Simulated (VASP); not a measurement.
## Ge: relaxation of cell and atoms with PBE

Ge:

```
Ge
1.0
     4.05816    0.00000    0.00000
    -2.02908    3.51447    0.00000
     0.00000    0.00000    6.69253
Ge
4
Direct
  0.66667 0.33333 0.06279
  0.33333 0.66667 0.56279
  0.66667 0.33333 0.43721
  0.33333 0.66667 0.93721
```

This isn't the form of Ge at room conditions, which is diamond.

- Program: VASP 6.6.1
- Task: relaxation of cell and atoms
- Functional: PBE
- Potentials or basis: VASP PAW PBE potentials, release 64 (Ge_d)
- Cutoff: 500 eV
- k mesh: 12 × 12 × 6
- Occupations: fermi-dirac, width 0.15 eV
- Spin: no spin polarisation
- Dipole correction: no
- Further INCAR settings: ALGO = Normal; EDIFF = 1e-07; IBRION = 2; EDIFFG = -0.001; NSW = 80; ISIF = 3

The relaxed volume is 23.83 Å³/atom and the relaxed cell is a = 4.056 Å, b = 4.056 Å, c = 6.693 Å, α = 90.00°, β = 90.00°, γ = 120.00°. The space group after relaxing (to 0.1 Å) is P6_3/mmc (No. 194), the energy gained by relaxing is 0.0 meV/atom and the ionic steps are 9. The pressure after relaxing is 0.0 GPa and the band gap on the k mesh is zero (bands 28 and 29 overlap by 0.01 eV).

Final structure:
```
CELL_PARAMETERS angstrom
4.05557 0.00000 0.00000
-2.02778 3.51222 0.00000
0.00000 0.00000 6.69332
ATOMIC_POSITIONS crystal
Ge 0.66667 0.33333 0.06293
Ge 0.33333 0.66667 0.56293
Ge 0.66667 0.33333 0.43707
Ge 0.33333 0.66667 0.93707
```

Levels at points of the mesh, in eV from the Fermi level:
| k point | band 26 | band 27 | band 28 | band 29 | band 30 | band 31 |
| --- | --- | --- | --- | --- | --- | --- |
| (0.00, 0.00, 0.00) | -0.42 | -0.21 | -0.17 | 0.09 | 0.09 | 2.24 |
| (0.50, 0.00, 0.00) | -2.94 | -2.67 | -1.40 | 0.56 | 1.50 | 3.54 |
| (0.00, 0.00, 0.50) | -0.84 | -0.84 | -0.84 | 0.53 | 0.53 | 3.31 |
| (0.50, 0.00, 0.50) | -2.46 | -2.31 | -2.31 | 0.48 | 0.48 | 2.14 |

Wall time 22 min on 1 thread of Oxide Virtual Turin-like Processor, with other jobs on the host, peak memory 0.28 GiB.

Caveat: semilocal functionals underestimate gaps, and a narrow one can read as zero.
